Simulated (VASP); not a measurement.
# ZnSe7 (Fm-3m) in VASP: further runs

Runs on ZnSe7. Level: PBE. Tasks: single point.

All numbers are computed with VASP 6.6.1; they aren't measurements. Logs are shortened: lines on timing, memory, paths and dates and some standing lists are left out, and cuts for length are marked.

## Step 1: The cell of the first run

The structure is cubic, space group Fm-3m (No. 225). Conventional cell: a = 8.714 Å, b = 8.714 Å, c = 8.714 Å, α = 90.00°, β = 90.00°, γ = 90.00°. Zn (site symmetry m-3m) has 12 Se at 3.08 Å within 4.1 Å. Se (site symmetry mmm) has 2 Zn at 3.08 Å and 10 Se at 3.08 Å within 4.1 Å. Se (site symmetry m-3m) has 12 Se at 3.08 Å within 4.1 Å.

The cell was generated, and may not be a known phase.

## Step 2: Single point, PBE

INCAR

```
  PREC = Accurate
  ENCUT = 500
  EDIFF = 1E-6
  ISMEAR = 0
  SIGMA = 0.2
  LREAL = False
  LASPH = True
  NELM = 120
  ALGO = Normal
  ISIF = 2
  LWAVE = False
  LCHARG = False
  GGA = PE
  NBANDS = 37
  GGA_COMPAT = False
```

KPOINTS

```
Automatic mesh
0
Gamma
  3 3 3
```

POSCAR

```
ZnSe7
1.0
    0.0000000000      4.3569351958      4.3569351958
    4.3569351958      0.0000000000      4.3569351958
    4.3569351958      4.3569351958      0.0000000000
Zn Se
1 7
Direct
    0.0000000000      0.0000000000      0.0000000000
    0.5000000000      0.0000000000      0.0000000000
    0.0000000000      0.5000000000      0.5000000000
    0.0000000000      0.5000000000      0.0000000000
    0.5000000000      0.0000000000      0.5000000000
    0.0000000000      0.0000000000      0.5000000000
    0.5000000000      0.5000000000      0.0000000000
    0.5000000000      0.5000000000      0.5000000000
```

Potentials or basis: VASP PAW PBE potentials, release 64 (Zn, Se).

Command:

```console
cat potpaw_PBE.64/Zn/POTCAR potpaw_PBE.64/Se/POTCAR > POTCAR
mpirun -np 1 vasp_std > vasp.out
```

OUTCAR:

```text
PREC = Accurate
   ENCUT = 500
   EDIFF = 1E-6
   ISMEAR = 0
   LREAL = False
   LASPH = True
   NELM = 120
   ISIF = 2
   GGA = PE

 ion  position               nearest neighbor table
   1  0.000  0.000  0.000-
   2  0.500  0.000  0.000-
   3  0.000  0.500  0.500-
   4  0.000  0.500  0.000-
   5  0.500  0.000  0.500-
   6  0.000  0.000  0.500-
   7  0.500  0.500  0.000-
   8  0.500  0.500  0.500-

  LATTYP: Found a face centered cubic cell.
 ALAT       =     8.7138703916

  Lattice vectors:

 A1 = (   0.0000000000,   4.3569351958,   4.3569351958)
 A2 = (   4.3569351958,   0.0000000000,   4.3569351958)
 A3 = (   4.3569351958,   4.3569351958,   0.0000000000)

Analysis of symmetry for initial positions (statically):
=====================================================================
 Subroutine PRICEL returns:
 Original cell was already a primitive cell.

 Routine SETGRP: Setting up the symmetry group for a
 face centered cubic supercell.

 Subroutine GETGRP returns: Found 48 space group operations
 (whereof 48 operations were pure point group operations)
 out of a pool of 48 trial point group operations.

The static configuration has the point symmetry O_h .

Analysis of symmetry for dynamics (positions and initial velocities):
=====================================================================
 Subroutine PRICEL returns:
 Original cell was already a primitive cell.

 Routine SETGRP: Setting up the symmetry group for a
 face centered cubic supercell.

 Subroutine GETGRP returns: Found 48 space group operations
 (whereof 48 operations were pure point group operations)
 out of a pool of 48 trial point group operations.

The dynamic configuration has the point symmetry O_h .

 Subroutine INISYM returns: Found 48 space group operations
 (whereof 48 operations are pure point group operations),
 and found     1 'primitive' translations

----------------------------------------------------------------------------------------

                                     Primitive cell

  volume of cell :     165.4144

  direct lattice vectors                    reciprocal lattice vectors
     0.000000000  4.356935196  4.356935196    -0.114759568  0.114759568  0.114759568
     4.356935196  0.000000000  4.356935196     0.114759568 -0.114759568  0.114759568
     4.356935196  4.356935196  0.000000000     0.114759568  0.114759568 -0.114759568

  length of vectors
     6.161636844  6.161636844  6.161636844     0.198769402  0.198769402  0.198769402

  position of ions in fractional coordinates (direct lattice)
     0.000000000  0.000000000  0.000000000
     0.500000000  0.000000000  0.000000000
     0.000000000  0.500000000  0.500000000
     0.000000000  0.500000000  0.000000000
     0.500000000  0.000000000  0.500000000
     0.000000000  0.000000000  0.500000000
     0.500000000  0.500000000  0.000000000
     0.500000000  0.500000000  0.500000000

  ion indices of the primitive-cell ions
   primitive index   ion index
                 1           1
                 2           2
                 3           3
                 4           4
                 5           5
                 6           6
                 7           7
                 8           8

----------------------------------------------------------------------------------------

 KPOINTS: Automatic mesh

Automatic generation of k-mesh.
 Grid dimensions read from file:
 generate k-points for:    3    3    3

 Generating k-lattice:

  Cartesian coordinates                     Fractional coordinates (reciprocal lattice)
    -0.038253189  0.038253189  0.038253189     0.333333333  0.000000000  0.000000000
     0.038253189 -0.038253189  0.038253189     0.000000000  0.333333333  0.000000000
     0.038253189  0.038253189 -0.038253189     0.000000000  0.000000000  0.333333333

  Length of vectors
     0.066256467  0.066256467  0.066256467

  Shift w.r.t. Gamma in fractional coordinates (k-lattice)
     0.000000000  0.000000000  0.000000000

 Subroutine IBZKPT returns following result:
 ===========================================

 Found      4 irreducible k-points:

 Following reciprocal coordinates:
            Coordinates               Weight
  0.000000  0.000000  0.000000      1.000000
  0.333333  0.000000  0.000000      8.000000
  0.333333  0.333333  0.000000      6.000000
 -0.333333  0.333333  0.000000     12.000000
   k-points           NKPTS =      4   k-points in BZ     NKDIM =      4   number of bands    NBANDS=     37
   number of dos      NEDOS =    301   number of ions     NIONS =      8
   total plane-waves  NPLWV = 110592
   dimension x,y,z NGX =    48 NGY =   48 NGZ =   48
   dimension x,y,z NGXF=    96 NGYF=   96 NGZF=   96
   ions per type =               1   7
   NGX,Y,Z   is equivalent  to a cutoff of  12.95, 12.95, 12.95 a.u.
   NGXF,Y,Z  is equivalent  to a cutoff of  25.90, 25.90, 25.90 a.u.
 SYSTEM =  unknown system
   PREC   = accura    normal or accurate (medium, high low for compatibility)
   ISTART =      0    job   : 0-new  1-cont  2-samecut
   ICHARG =      2    charge: 1-file 2-atom 10-const
   ISPIN  =      1    spin polarized calculation?
   LNONCOLLINEAR =      F non collinear calculations
   LSORBIT =      F    spin-orbit coupling
   LASPH  =      T    aspherical Exc in radial PAW
   ENCUT  =  500.0 eV  36.75 Ry    6.06 a.u.  11.23 11.23 11.23*2*pi/ulx,y,z
   NELM   =    120;   NELMIN=  2; NELMDL= -5     # of ELM steps
   EDIFF  = 0.1E-05   stopping-criterion for ELM
   LREAL  =      F    real-space projection
   EDIFFG = 0.1E-04   stopping-criterion for IOM
   NSW    =      0    number of steps for IOM
   IBRION =     -1    ionic relax: 0-MD 1-quasi-New 2-CG
   NFREE  =      0    steps in history (QN), initial steepest desc. (CG)
   ISIF   =      2    stress and relaxation
   ISYM   =      2    0-nonsym 1-usesym 2-fastsym
   POTIM  = 0.5000    time-step for ionic-motion
   TEBEG  =    0.0;   TEEND  =   0.0 temperature during run
   PSTRESS=    0.0 pullay stress
   NELECT =      54.0000    total number of electrons
   NUPDOWN=      -1.0000    fix difference up-down
   EMIN   =  10.00;   EMAX   =-10.00  energy-range for DOS
   EFERMI =   0.00;   METHOD = LEGACY
   ISMEAR =     0;   SIGMA  =   0.20  broadening in eV -4-tet -1-fermi 0-gaus
   EFERMI_NEDOS =   21; number of points for ismear=-14 and -15
   IALGO  =     38    algorithm
   IMIX   =      4    mixing-type and parameters
     AMIX     =   0.40;   BMIX     =  1.00
     AMIX_MAG =   1.60;   BMIX_MAG =  1.00
  volume/ion in A,a.u.               =      20.68       139.53
  Fermi-wavevector in a.u.,A,eV,Ry     =   1.127236  2.130168 17.288403  1.270662
  Thomas-Fermi vector in A             =   2.263922
   LORBIT       =      0    0 simple, 1 ext, 2 COOP (PROOUT), +10 PAW based schemes
   GGA     = PE    functional components
   LHFCALC =     F    Hartree Fock is set to
   AEXX    =    0.0000 exact exchange contribution
   IVDW    =     0    specifies the selected vdW correction
   LEPSILON=     F    determine dielectric tensor
   LRPA    =     F    only Hartree local field effects (RPA)
 non-spin polarized calculation
 Gauss-broadening in eV      SIGMA  =   0.20
  energy-cutoff  :      500.00
  volume of cell :      165.41
 maximum number of plane-waves:      4279
 NGX is ok and might be reduce to    48
   NGX = 23   NGY = 23   NGZ = 23

 number of electron      54.0000015 magnetization

 Free energy of the ion-electron system (eV)
  ---------------------------------------------------
  ext. energy  EPLUGINS =         0.00000000
  ---------------------------------------------------
  free energy    TOTEN  =       -20.36228280 eV

  energy without entropy =      -20.19644475  energy(sigma->0) =      -20.27936377

 E-fermi :   4.7303     XC(G=0): -10.4539

 val. band max:        4.6143926715   @ k =   0.0000   0.0000   0.0000
 cond. band min:       4.7883554695   @ k =  -0.3333   0.3333   0.0000
 fundamental gap:      0.1739627980
 Fermi energy:         4.7303099696

 k-point     1 :       0.0000    0.0000    0.0000
  band No.  band energies     occupation
      1     -10.8944      2.00000
      2      -8.0606      2.00000
      3      -8.0606      2.00000
      4      -8.0606      2.00000
      5      -7.4675      2.00000
      6      -6.8591      2.00000
[... 29 lines left out ...]
     36      10.1449      0.00000
     37      10.1449      0.00000

 k-point     2 :       0.3333    0.0000    0.0000
  band No.  band energies     occupation
      1     -10.4028      2.00000
      2      -9.0031      2.00000
      3      -7.8532      2.00000
      4      -7.8532      2.00000
      5      -7.6112      2.00000
      6      -7.2781      2.00000
[... 29 lines left out ...]
     36      11.0886      0.00000
     37      11.0967      0.00000

 k-point     3 :       0.3333    0.3333    0.0000
  band No.  band energies     occupation
      1     -10.2320      2.00000
      2      -8.4727      2.00000
      3      -8.2858      2.00000
      4      -8.2467      2.00000
      5      -8.2467      2.00000
      6      -7.3267      2.00000
[... 29 lines left out ...]
     36      11.2700      0.00000
     37      11.2700      0.00000

 k-point     4 :      -0.3333    0.3333    0.0000
  band No.  band energies     occupation
      1      -9.6679      2.00000
      2      -9.2706      2.00000
      3      -8.8830      2.00000
      4      -8.0197      2.00000
      5      -7.6915      2.00000
      6      -7.1553      2.00000
[... 29 lines left out ...]
     36       9.4495      0.00000
     37      11.3135      0.00000

------------------------ aborting loop because EDIFF is reached ----------------------------------------

  FORCE on cell =-STRESS in cart. coord.  units (eV):
  Direction    XX          YY          ZZ          XY          YZ          ZX
  --------------------------------------------------------------------------------------
  -------------------------------------------------------------------------------------
  Total       -0.0287114     -0.0287114     -0.0287114      0.0000000      0.0000000      0.0000000
  in kB       -0.2780938     -0.2780938     -0.2780938      0.0000000      0.0000000      0.0000000
  external PRESSURE =      -0.2780938 kB  Pullay stress =       0.0000000 kB

 VOLUME and BASIS-vectors are now :
 -----------------------------------------------------------------------------
  energy-cutoff  :      500.00
  volume of cell :      165.41
      direct lattice vectors                 reciprocal lattice vectors
     0.000000000  4.356935196  4.356935196    -0.114759568  0.114759568  0.114759568
     4.356935196  0.000000000  4.356935196     0.114759568 -0.114759568  0.114759568
     4.356935196  4.356935196  0.000000000     0.114759568  0.114759568 -0.114759568

 POSITION                                       TOTAL-FORCE (eV/Angst)
 -----------------------------------------------------------------------------------
      0.00000      0.00000      0.00000        -0.000000      0.000000      0.000000
      0.00000      2.17847      2.17847        -0.000000      0.000000     -0.000000
      4.35694      2.17847      2.17847        -0.000000      0.000000     -0.000000
      2.17847      0.00000      2.17847        -0.000000      0.000000      0.000000
      2.17847      4.35694      2.17847        -0.000000      0.000000      0.000000
      2.17847      2.17847      0.00000         0.000000     -0.000000      0.000000
      2.17847      2.17847      4.35694         0.000000      0.000000      0.000000
      4.35694      4.35694      4.35694        -0.000000     -0.000000      0.000000
 -----------------------------------------------------------------------------------
    total drift:                                0.000000      0.000000     -0.000000

  FREE ENERGIE OF THE ION-ELECTRON SYSTEM (eV)
  ---------------------------------------------------
  free  energy   TOTEN  =       -20.3622828024 eV

  energy  without entropy=      -20.1964447459  energy(sigma->0) =      -20.27936377
```

Wall time 56 s (1 thread of Intel Xeon 8481C, shared host); peak memory 0.31 GiB.

What came out:

| Item | Value |
| --- | --- |
| Free energy | -20.3623 eV |
| Pressure | 0.0 GPa |
| Band gap on the k mesh | zero (bands 27 and 28 overlap by 1.64 eV) |

Levels at points of the mesh, in eV from the Fermi level:
```
           k point  band 24  band 25  band 26  band 27  band 28  band 29
(0.00, 0.00, 0.00)    -0.12    -0.12    -0.12     1.70     1.70     1.76
```

Caveat: the k points lie up to 0.42 Å⁻¹ apart, too coarse for converged energies and pressures of a metal.

## Step 3: Single point, PBE

This run uses another cell than the first one, of 20.73 Å³/atom.

INCAR

```
ALGO     = Normal         # electronic algorithm
EDIFF    = 1E-6           # SCF threshold, eV
ENCUT    = 500            # plane-wave cutoff, eV
GGA      = PE             # functional
GGA_COMPAT= F            
ISIF     = 2              # what is computed and relaxed
ISMEAR   = 0              # smearing method
LASPH    = T              # aspherical terms in the spheres
LCHARG   = T              # write CHGCAR
LELF     = T              # ELF
LREAL    = F              # projectors in reciprocal space
LVHAR    = T            
LWAVE    = F              # write WAVECAR
NBANDS   = 37             # bands
NELM     = 120            # most SCF steps
PREC     = Accurate       # precision mode
SIGMA    = 0.2            # smearing width, eV
```

KPOINTS

```
k-points
0
Gamma
  3 3 3
```

POSCAR

```
ZnSe7
1.0
    0.0000000000      4.3603545148      4.3603545148
    4.3603545148      0.0000000000      4.3603545148
    4.3603545148      4.3603545148      0.0000000000
Zn Se
1 7
Direct
    0.5000000000      0.5000000000      0.5000000000
    0.0000000000      0.0000000000      0.0000000000
    0.0000000000      0.5000000000      0.0000000000
    0.5000000000      0.0000000000      0.0000000000
    0.0000000000      0.5000000000      0.5000000000
    0.5000000000      0.0000000000      0.5000000000
    0.0000000000      0.0000000000      0.5000000000
    0.5000000000      0.5000000000      0.0000000000
```

Potentials or basis: VASP PAW PBE potentials, release 64 (Zn, Se).

Command:

```console
cat potpaw_PBE.64/Zn/POTCAR potpaw_PBE.64/Se/POTCAR > POTCAR
mpirun -np 1 vasp_std > vasp.out
```

Wall time 40 s (1 thread of Intel Xeon (Emerald Rapids), shared host); peak memory 0.31 GiB.

The run converged. Its results:

| Property | Result |
| --- | --- |
| Free energy | -20.3620 eV |
| Pressure | -0.2 GPa |
| Band gap on the k mesh | zero (bands 27 and 28 overlap by 1.63 eV) |

Levels at points of the mesh, in eV from the Fermi level:
```tsv
k point	band 24	band 25	band 26	band 27	band 28	band 29
(0.00, 0.00, 0.00)	-0.12	-0.12	-0.12	1.69	1.69	1.75
```

Caveat: the k points lie up to 0.42 Å⁻¹ apart, too coarse for converged energies and pressures of a metal.

The gap in the log of VASP goes by the Fermi energy; the results here count the filled bands.